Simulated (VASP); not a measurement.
A run of VASP 6.6.1 is set up as follows.

Contents of INCAR:

```
SYSTEM = MnAs
  ALGO = Normal
  EDIFF = 1E-6
  ENCUT = 520
  GGA = PE
  ISIF = 2
  ISMEAR = -1
  LASPH = .TRUE.
  LCHARG = .FALSE.
  LREAL = .FALSE.
  LWAVE = .FALSE.
  NBANDS = 26
  NELM = 80
  PREC = Accurate
  SIGMA = 0.05
```

The input KPOINTS:

```
k-points
0
G
  10 10 6
  0 0 0
```

POSCAR

```
MnAs
1.0
    3.7100000000      0.0000000000      0.0000000000
   -1.8550000000      3.2129542500      0.0000000000
    0.0000000000      0.0000000000      5.6910000000
Mn As
2 2
Direct
    0.0000000000      0.0000000000      0.0000000000
    0.0000000000      0.0000000000      0.5000000000
    0.3333333300      0.6666666700      0.2500000000
    0.6666666700      0.3333333300      0.7500000000
```

Potentials or basis: VASP PAW PBE potentials, release 64 (Mn_pv, As).

The run is started by

```sh
$ cat potpaw_PBE.64/Mn_pv/POTCAR potpaw_PBE.64/As/POTCAR > POTCAR
$ mpirun -np 1 vasp_std > vasp.out
```

Task: What does it give for the pressure?

Result: -19.2 GPa.

Task: Estimate the band gap on the k mesh.

Result: Zero (bands 18 and 19 overlap by 0.28 eV).

Stress tensor (GPa, compression positive):
```
-18.39   0.00   0.00
  0.00 -18.39   0.00
  0.00   0.00 -20.80
```

Caveat: the cell stands under tension; the run has no spin polarisation. Spin polarisation is off, so any magnetic state and its effect on volume and gap are missing.

The PBE single point behind this (4 atoms in its input) took 43 s (wall time) on one MPI rank of AMD EPYC 9R45 (Zen 5). The host was shared, so the time is rough.
